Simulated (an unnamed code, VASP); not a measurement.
**Two plane-wave programs on MgSe**

Contents of INCAR:

```
PREC     = Accurate       # precision mode
ENCUT    = 600            # plane-wave cutoff, eV
EDIFF    = 1E-6           # SCF threshold, eV
ISMEAR   = 0              # smearing method
SIGMA    = 0.01           # smearing width, eV
LREAL    = F              # projectors in reciprocal space
LASPH    = T              # aspherical terms in the spheres
NELM     = 120            # most SCF steps
ALGO     = Normal         # electronic algorithm
ISIF     = 2              # what is computed and relaxed
LWAVE    = F              # write WAVECAR
LCHARG   = F              # write CHGCAR
GGA      = PE             # functional
NBANDS   = 11             # bands
GGA_COMPAT= F
```

KPOINTS

```
regular mesh
0
Gamma
  5 5 5
```

Contents of POSCAR:

```
MgSe
1.0
    0.0000000000      2.9689280000      2.9689280000
    2.9689280000      0.0000000000      2.9689280000
    2.9689280000      2.9689280000      0.0000000000
Mg Se
1 1
Direct
    0.0000000000      0.0000000000      0.0000000000
    0.2500000000      0.2500000000      0.2500000000
```

Input for the unnamed code:

```yaml
crystal:
  lattice:
    - [0.0, 2.968928, 2.968928]
    - [2.968928, 0.0, 2.968928]
    - [2.968928, 2.968928, 0.0]
  atoms:
    - { symbol: Mg, position: [0.0, 0.0, 0.0] }
    - { symbol: Se, position: [0.25, 0.25, 0.25] }
basis:
  ecutwfc: 557.833418042754
kpoints:
  mp_grid:
    grid: [5, 5, 5]
hamiltonian:
  xc: pbe
scf:
  occupations:
    method: fixed
output:
  stress: true
```

Alike in both runs: task single point; functional PBE; k mesh 5 × 5 × 5; no spin polarisation.

|  | VASP | unnamed code |
| --- | --- | --- |
| version | VASP 6.6.1 | unnamed code |
| potentials or method | VASP PAW PBE potentials, release 64 (Mg, Se), cutoff 600 eV | plane waves, PAW |
| occupations | gaussian, width 0.01 eV | fixed |
| valence electrons in the cell | 8 | 26 |

```csv
,VASP,unnamed code,unnamed code less VASP
pressure (GPa),1.4,1.4,+0.04
```

VASP's potentials hold 8 valence electrons a cell and the unnamed code's 26, so a difference there can come from the potentials and not from the codes.
